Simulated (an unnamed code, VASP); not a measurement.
Two plane-wave programs on Hg

```
CELL_PARAMETERS angstrom
6.30899 0.00000 0.00000
0.00000 6.30899 0.00000
0.00000 0.00000 6.30899
ATOMIC_POSITIONS crystal
Hg 0.50000 0.50000 0.50000
Hg 0.00000 0.00000 0.00000
Hg 0.25000 0.00000 0.50000
Hg 0.50000 0.25000 0.00000
Hg 0.50000 0.75000 0.00000
Hg 0.75000 0.00000 0.50000
Hg 0.00000 0.50000 0.75000
Hg 0.00000 0.50000 0.25000
```

Alike in both runs: functional PBE; k mesh 4 × 4 × 4; occupations gaussian, width 0.02 eV; no spin polarisation.

The unnamed code relaxed the structure, and its values are those at the end. VASP's run is a single point on that final structure, the one shown.

|  | VASP | unnamed code |
| --- | --- | --- |
| version | VASP 6.6.1 | unnamed code |
| potentials or method | VASP PAW PBE potentials, release 64 (Hg) | scalar-relativistic, plane waves, PAW |
| plane-wave cutoff (eV) | 520 | 420 |
| valence electrons in the cell | 96 | 160 |

VASP gave:

```
gap on the k mesh at the Fermi level (eV) : 0.55
least direct gap on the mesh (eV)         : 0.89
pressure (GPa)                            : 0.1
```

What did the unnamed code give for the same quantities?

gap on the k mesh at the Fermi level (eV): 0.54; least direct gap on the mesh (eV): 0.88; pressure (GPa): 0.0.

VASP's potentials hold 96 valence electrons a cell and the unnamed code's 160, so a difference there can come from the potentials and not from the codes.

Spin-orbit coupling is off throughout.
